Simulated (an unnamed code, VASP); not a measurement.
H3CF in VASP and in the unnamed code

```xyz
20
Lattice="3.8921 0.0000 0.0275 0.0000 7.4809 0.0000 -2.5498 0.0000 6.3560" Properties=species:S:1:pos:R:3 pbc="T T T"
H    -0.2433    5.1051    2.2199
H     2.8605    1.3646    0.9856
H     1.5856    2.3758    4.1636
H    -1.5182    6.1163    5.3979
H     3.2459    4.5397    0.5961
H    -0.6287    0.7993    2.6094
H    -1.9036    2.9412    5.7874
H     1.9710    6.6816    3.7741
H     2.1573    4.1529    1.9640
H     0.4599    0.4125    1.2416
H    -0.8150    3.3280    4.4196
H     0.8824    7.0684    5.1420
C     2.8462    4.8846    1.5472
C    -0.2290    1.1442    1.6583
C    -1.5039    2.5963    4.8363
C     1.5713    6.3367    4.7252
F     2.1320    6.0733    1.3077
F     0.4852    2.3329    1.8978
F    -0.7898    1.4076    5.0758
F     0.8571    5.1480    4.4857
```

Alike in both runs: functional r2SCAN; k mesh 2 × 2 × 2; occupations fermi-dirac, width 0.02 eV; no spin polarisation.

The unnamed code relaxed the structure, and its values are those at the end. VASP's run is a single point on that final structure, the one shown.

|  | VASP | unnamed code |
| --- | --- | --- |
| version | VASP 6.6.1 | unnamed code |
| potentials or method | VASP PAW PBE potentials, release 64 (H, C, F) | PAW plane waves |
| plane-wave cutoff (eV) | 660 | 500 |
| valence electrons in the cell | 56 | 56 |

The unnamed code gave:

```
gap on the k mesh at the Fermi level (eV) : 7.91
pressure (GPa)                            : 0.0
rms of the force components (eV/Å)        : 0.003
```

What did VASP give for the same quantities?

gap on the k mesh at the Fermi level (eV): 7.91; pressure (GPa): 0.4; rms of the force components (eV/Å): 0.118.

VASP's potentials were made for PBE, not for r2SCAN. With one functional, cell and mesh, what is left measures potentials, basis and numerics.

The k mesh is coarse, so the values compare programs but aren't converged.

Run times:

|  | VASP | unnamed code |
| --- | --- | --- |
| wall time | not given | 9.7 s |
| run on | 1 core | 6 threads |
| processor | Intel Xeon 8259CL | AMD EPYC 9R45 (Zen 5) |
| launch command | `mpirun -np 1 vasp_std > vasp.out` | `dft run input.yaml --threads 6 --pin off --max-ram 14336MiB --backend cpu --events-out ev --progress --plain --runs-dir out` |

Each run was timed once on a shared host, so it is rough. The unnamed code's time covers its whole relaxation, of 9 steps. The unnamed code was a development build.
